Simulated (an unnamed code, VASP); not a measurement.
## Two plane-wave programs on CrGe3

```
Cr Ge
1.0
    -2.65688    2.65688    2.65688
     2.65688   -2.65688    2.65688
     2.65688    2.65688   -2.65688
Cr Ge
1 3
Cartesian
  0.0000 0.0000 0.0000
  0.0000 0.0000 2.6569
  0.0000 2.6569 0.0000
  2.6569 0.0000 0.0000
```

Change from the starting cell: species swapped into the AgTe3 type (Im-3m, No. 229).

Alike in both runs: functional PBE; k mesh 12 × 12 × 12; occupations gaussian, width 0.1 eV; collinear spin.

The unnamed code relaxed the structure, and its values are those at the end. VASP's run is a single point on that final structure, the one shown.

|  | VASP | unnamed code |
| --- | --- | --- |
| version | VASP 6.6.1 | unnamed code |
| potentials or method | VASP PAW PBE potentials, release 64 (Cr_pv, Ge_d) | scalar-relativistic, plane waves, PAW |
| plane-wave cutoff (eV) | 500 | 420 |
| valence electrons in the cell | 54 | 56 |

|  | VASP | unnamed code | unnamed code less VASP |
| --- | --- | --- | --- |
| gap on the k mesh at the Fermi level (eV) | none | none | - |
| pressure (GPa) | -0.2 | 0.0 | +0.12 |
| net moment per atom (μB) | 0.78 | 0.78 | -0.002 |
| size of the moment on the site where the two differ most (μB) | 3.04 | 2.95 | -0.089 |

Site moments also hang on the region over which each program counts them. A gap of «none» marks a metal or a gap that the smearing closes. VASP's potentials hold 54 valence electrons a cell and the unnamed code's 56, so a difference there can come from the potentials and not from the codes.

Run times:

|  | unnamed code | VASP |
| --- | --- | --- |
| wall time | 154 s | not given |
| run on | 1 thread | 1 core |
| processor | Intel Xeon at 2.5 GHz (Skylake/Cascade Lake) | Intel Xeon 8259CL |
| launch command | `dft run input.yaml --threads 1 --pin off --max-ram 2560MiB --backend cpu --events-out ev --progress --plain --runs-dir out` | `mpirun -np 1 vasp_std > vasp.out` |

Each time is that of a single run on a shared host, so it is rough. The unnamed code's time covers its whole relaxation, of 3 steps. The unnamed code was a development build. These times show the scale of the cost.
